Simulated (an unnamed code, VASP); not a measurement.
ScSb2N3: VASP beside the unnamed code

```
Sc Sb N
1.0
     2.96311    1.71075    3.07011
    -2.96311    1.71075    3.07011
     0.00000   -3.42151    3.07011
Sc Sb N
1 2 3
Direct
  0.00000 0.00000 0.00000
  0.69623 0.69623 0.69623
  0.30377 0.30377 0.30377
  0.00000 0.00000 0.50000
  0.50000 0.00000 0.00000
  0.00000 0.50000 0.00000
```

Change from the starting cell: species swapped into the Pr2SiRh3 type (R-3m, No. 166).

Alike in both runs: functional PBE; k mesh 12 × 12 × 12; occupations gaussian, width 0.1 eV; no spin polarisation.

The unnamed code relaxed the structure, and its values are those at the end. VASP's run is a single point on that final structure, the one shown.

|  | VASP | unnamed code |
| --- | --- | --- |
| version | VASP 6.6.1 | unnamed code |
| potentials or method | VASP PAW PBE potentials, release 64 (Sc_sv, Sb_d_GW, N) | scalar-relativistic, plane waves, PAW |
| plane-wave cutoff (eV) | 700 | 420 |
| valence electrons in the cell | 56 | 56 |

|  | VASP | unnamed code | unnamed code less VASP |
| --- | --- | --- | --- |
| gap on the k mesh at the Fermi level (eV) | none | none | - |
| pressure (GPa) | 0.3 | 0.0 | -0.25 |
| rms of the force components (eV/Å) | 0.014 | 0.003 | -0.0114 |

A gap of «none» marks a metal or a gap that the smearing closes.

Spin-orbit coupling is off throughout.

How long it took:

- unnamed code: 171 s of wall time on 1 thread of an Arm Neoverse V1, started by `dft run input.yaml --threads 1 --pin off --max-ram 2560MiB --backend cpu --events-out ev --progress --plain --runs-dir out`.

Each time is that of a single run on a shared host, so it is rough. The unnamed code's time covers its whole relaxation, of 5 steps. The unnamed code was a development build. These times show the scale of the cost.
